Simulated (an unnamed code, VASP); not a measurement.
**One calculation of TaS2, two programs**

The input INCAR:

```
ALGO = Normal
DIPOL = 0.5 0.5 0.360
EDIFF = 1E-6
ENCUT = 400
GGA = PE
GGA_COMPAT = False
IDIPOL = 3
ISIF = 2
ISMEAR = 0
IVDW = 12
LASPH = True
LCHARG = True
LDIPOL = True
LELF = True
LREAL = False
LVACPOTAV = True
LVHAR = True
LWAVE = False
NBANDS = 18
NELM = 120
NELMDL = -8
PREC = Accurate
SIGMA = 0.04
```

Contents of KPOINTS:

```
k-points
0
Gamma
  12 12 1
```

POSCAR

```
TaS2
1.0
    3.2860284604      0.0000000000      0.0000000000
   -1.6430142302      2.8457841242      0.0000000000
    0.0000000000      0.0000000000     25.9000000000
S Ta
2 1
Direct
    0.6666666667      0.3333333333      0.2995093279
    0.6666666667      0.3333333333      0.4210418154
    0.3333333333      0.6666666667      0.3603789510
```

Input for the unnamed code:

```yaml
crystal:
  lattice:
    - [3.2860284604, 0.0, 0.0]
    - [-1.6430142302, 2.8457841242, 0.0]
    - [0.0, 0.0, 25.9]
  atoms:
    - { symbol: S, position: [0.6666666667, 0.3333333333, 0.2995093279] }
    - { symbol: Ta, position: [0.3333333333, 0.6666666667, 0.360378951] }
    - { symbol: S, position: [0.6666666667, 0.3333333333, 0.4210418154] }
basis:
  ecutwfc: 420
kpoints:
  mp_grid: { grid: [12, 12, 1] }
hamiltonian:
  xc: pbe
  dispersion: d3bj
  pseudopotentials: { kind: paw, paw: { folder: soft_1 } }
scf:
  occupations: { method: gaussian, width: 0.04 }
  n_extra_bands: 7
  max_iter: 160
output:
  forces: true
  eigenvalues: true
  write_density: true
  write_potential: true
  elf: true
  volumetric_format: npy
efield:
  axis: 3
  dipole_correction: true
```

Alike in both runs: task single point; functional PBE; dispersion D3(BJ); k mesh 12 × 12 × 1; occupations gaussian, width 0.04 eV; no spin polarisation.

|  | VASP | unnamed code |
| --- | --- | --- |
| version | VASP 6.6.1 | unnamed code |
| potentials or method | VASP PAW PBE potentials, release 64 (S, Ta_pv), cutoff 400 eV | scalar-relativistic, plane waves, PAW |
| valence electrons in the cell | 23 | 25 |

|  | VASP | unnamed code | unnamed code less VASP |
| --- | --- | --- | --- |
| gap on the k mesh at the Fermi level (eV) | none | none | - |
| rms of the force components (eV/Å) | 0.032 | 0.031 | -0.0015 |

A gap of «none» marks a metal or a gap that the smearing closes. VASP's potentials hold 23 valence electrons a cell and the unnamed code's 25, so a difference there can come from the potentials and not from the codes. The unnamed code's warnings: xc potential rough in thin density.

Neither program's run includes spin-orbit coupling.

How long it took:

|  | unnamed code | VASP |
| --- | --- | --- |
| wall time | 3.7 s | not given |
| run on | 2 threads | 1 core |
| processor | Intel Xeon 6975P-C (Granite Rapids) | Intel Xeon Platinum 8488C (Sapphire Rapids) |
| launch command | `dft run input.yaml --threads 2 --pin off --max-ram 5120MiB --backend cpu --events-out ev --progress --plain --runs-dir out` | `mpirun -np 1 vasp_std > vasp.out` |

Each time is that of a single run on a shared host, so it is rough. A run may also have computed things that aren't shown. The unnamed code was a development build.
